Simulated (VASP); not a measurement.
Runs of VASP 6.6.1 on Y2Al. The structure is that of space group Fm-3m (No. 225), or close to it. The cells are those of the table. The cell was generated, and may not be a known phase.

| task | cell | k mesh | gap on the mesh (eV) | pressure (GPa) | relaxed volume (Å³/atom) |
| --- | --- | --- | --- | --- | --- |
| single point | a = 5.070 Å, angles 60.0°, 3 atoms | 12 × 12 × 12 | none | -0.1 | - |
| relaxation of cell and atoms | relaxed from a = 4.241 Å, angles 60.0°, 3 atoms | 6 × 6 × 6 | none | -0.1 | (a) |
| single point | a = 4.241 Å, angles 60.0°, 3 atoms | 6 × 6 × 6 | none | 57.7 | - |
| relaxation of cell and atoms | relaxed from a = 5.065 Å, angles 60.0°, 3 atoms | 12 × 12 × 12 | none | 0.0 | 30.68 |

Alike in all rows: level PBE; potentials or basis VASP PAW PBE potentials, release 64 (Y_sv, Al); no spin polarisation; cutoff (eV) 500; smearing gaussian 0.1 eV.

Problem. Fill in the values left out.

Solution. (a) 30.69.

Caveats: the volume moved by over 15 % at a fixed basis, so the end points are rough (at least some runs); the cell stands under pressure (at least some runs).

A k mesh can miss the band edges, and the runs leave out spin-orbit coupling on Y.

A gap of «none» marks levels without a gap at the run's occupations.

Wall time of the runs with 3 atoms in the input: PBE single point (2 runs), 22 s to 2.7 min each; PBE cell relaxation (2 runs), 1.7 to 1.9 min each. They ran on one MPI rank of Intel Xeon 8481C. Launch command: `mpirun -np 1 vasp_std > vasp.out`. The times give a sense of scale, and aren't a controlled comparison. The hosts were shared with other jobs.
